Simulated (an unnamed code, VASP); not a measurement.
**Si in VASP and in the unnamed code**

INCAR

```
  PREC = Accurate
  ENCUT = 520
  EDIFF = 1E-6
  ISMEAR = 0
  SIGMA = 0.1
  LREAL = Auto
  LASPH = True
  NELM = 60
  ALGO = Fast
  ISIF = 2
  LWAVE = False
  LCHARG = True
  LDIPOL = True
  IDIPOL = 3
  DIPOL = 0.5 0.5 0.500
  GGA = PE
  LELF = True
  LVHAR = True
  LVACPOTAV = True
  NBANDS = 56
```

File KPOINTS:

```
regular mesh
0
Gamma
  15 7 1
```

POSCAR

```
Si
1.0
    3.8313174600      0.0000000000      0.0000000000
    0.0000000000      9.1727357900      0.0000000000
    0.0000000000      0.0000000000     30.5035946732
Si
20
Direct
    0.5000000000      0.8789535100      0.3278302150
    1.0000000000      0.3188907300      0.3467570628
    0.5000000000      0.4661840400      0.3528619629
    0.0000000000      0.9061212700      0.3717888107
    1.0000000000      0.1406451000      0.4029254586
    0.5000000000      0.5805823200      0.4218523064
    0.0000000000      0.7278756300      0.4279572064
    0.5000000000      0.1678128600      0.4468840543
    0.5000000000      0.4023366900      0.4780207022
    1.0000000000      0.8339390527      0.4984033348
    0.5000000000      0.9824516736      0.5010835268
    0.0000000000      0.4333399701      0.5226871520
    1.0000000000      0.6642819855      0.5581845728
    0.5000000000      0.0936027580      0.5696209695
    0.0000000000      0.2429010531      0.5745294133
    0.5000000000      0.6896726389      0.6045130373
    0.5000000000      0.9454315020      0.6341481681
    1.0000000000      0.3041125710      0.6510127415
    0.5000000000      0.4452233127      0.6373500635
    0.0000000000      1.0395306588      0.6728393301
```

Input for the unnamed code:

```yaml
crystal:
  lattice:
    - [3.83131746, 0.0, 0.0]
    - [0.0, 9.17273579, 0.0]
    - [0.0, 0.0, 30.5035946732]
  atoms:
    - { symbol: Si, position: [0.5, 0.87895351, 0.327830215] }
    - { symbol: Si, position: [1.0, 0.31889073, 0.3467570628] }
    - { symbol: Si, position: [0.5, 0.46618404, 0.3528619629] }
    - { symbol: Si, position: [0.0, 0.90612127, 0.3717888107] }
    - { symbol: Si, position: [1.0, 0.1406451, 0.4029254586] }
    - { symbol: Si, position: [0.5, 0.58058232, 0.4218523064] }
    - { symbol: Si, position: [0.0, 0.72787563, 0.4279572064] }
    - { symbol: Si, position: [0.5, 0.16781286, 0.4468840543] }
    - { symbol: Si, position: [0.5, 0.40233669, 0.4780207022] }
    - { symbol: Si, position: [1.0, 0.8339390527, 0.4984033348] }
    - { symbol: Si, position: [0.5, 0.9824516736, 0.5010835268] }
    - { symbol: Si, position: [0.0, 0.4333399701, 0.522687152] }
    - { symbol: Si, position: [1.0, 0.6642819855, 0.5581845728] }
    - { symbol: Si, position: [0.5, 0.093602758, 0.5696209695] }
    - { symbol: Si, position: [0.0, 0.2429010531, 0.5745294133] }
    - { symbol: Si, position: [0.5, 0.6896726389, 0.6045130373] }
    - { symbol: Si, position: [0.5, 0.945431502, 0.6341481681] }
    - { symbol: Si, position: [1.0, 0.304112571, 0.6510127415] }
    - { symbol: Si, position: [0.5, 0.4452233127, 0.6373500635] }
    - { symbol: Si, position: [0.0, 1.0395306588, 0.6728393301] }
basis:
  ecutwfc: 420.0
  fft_grid_basis: typed
kpoints:
  mp_grid: { grid: [15, 7, 1] }
hamiltonian:
  xc: pbe
  pseudopotentials: { kind: paw }
scf:
  occupations: { method: gaussian, width: 0.1 }
output:
  forces: true
  eigenvalues: true
  band_densities:
    - { e_range: [-2.0, -1.0] }
    - { e_range: [-1.0, -0.5] }
    - { e_range: [-0.5, -0.25] }
    - { e_range: [-0.25, 0.0] }
    - { e_range: [0.0, 0.25] }
    - { e_range: [0.25, 0.5] }
    - { e_range: [0.5, 1.0] }
    - { e_range: [1.0, 1.5] }
  band_residual_tolerance: 1.0e-05
  write_potential: true
  elf: true
  write_density: true
  volumetric_format: npy
efield:
  axis: 3
  dipole_correction: true
  ramp_width: 0.04
checkpoint:
  read: start.run
  write: ck
  compress: false
  write_wavefunctions: false
  write_every: 100000
```

Alike in both runs: task single point; functional PBE; k mesh 15 × 7 × 1; occupations gaussian, width 0.1 eV; no spin polarisation.

|  | VASP | unnamed code |
| --- | --- | --- |
| version | VASP 6.6.1 | unnamed code |
| potentials or method | VASP PAW PBE potentials, release 64 (Si) | scalar-relativistic, plane waves, PAW |
| plane-wave cutoff (eV) | 520 | 420 |
| valence electrons in the cell | 80 | 80 |

|  | VASP | unnamed code | unnamed code less VASP |
| --- | --- | --- | --- |
| gap on the k mesh at the Fermi level (eV) | none | none | - |
| rms of the force components (eV/Å) | 0.145 | 0.145 | 0.0000 |
| work function, face that differs most (eV) | 4.73 | 4.73 | -0.004 |

Atom by atom the forces differ by 0.003 eV/Å (rms over components). A gap of «none» marks a metal or a gap that the smearing closes. The functional is the same, so the differences come from potentials, cutoffs and numerics. The unnamed code's warnings: xc potential rough in thin density.

Run times:

|  | VASP | unnamed code |
| --- | --- | --- |
| wall time | not given | 166 s |
| run on | 1 core | 2 threads |
| processor | virtual AMD Turin | Intel Xeon Platinum 8375C (Ice Lake) |
| launch command | `mpirun -np 1 vasp_std > vasp.out` | `dft run input.yaml --threads 2 --pin off --max-ram 4423MiB --backend cpu --events-out ev --progress --plain --runs-dir out` |

Each time is that of a single run on a shared host, so it is rough. A time includes anything else that the run computed. The unnamed code was a development build. These times show the scale of the cost.
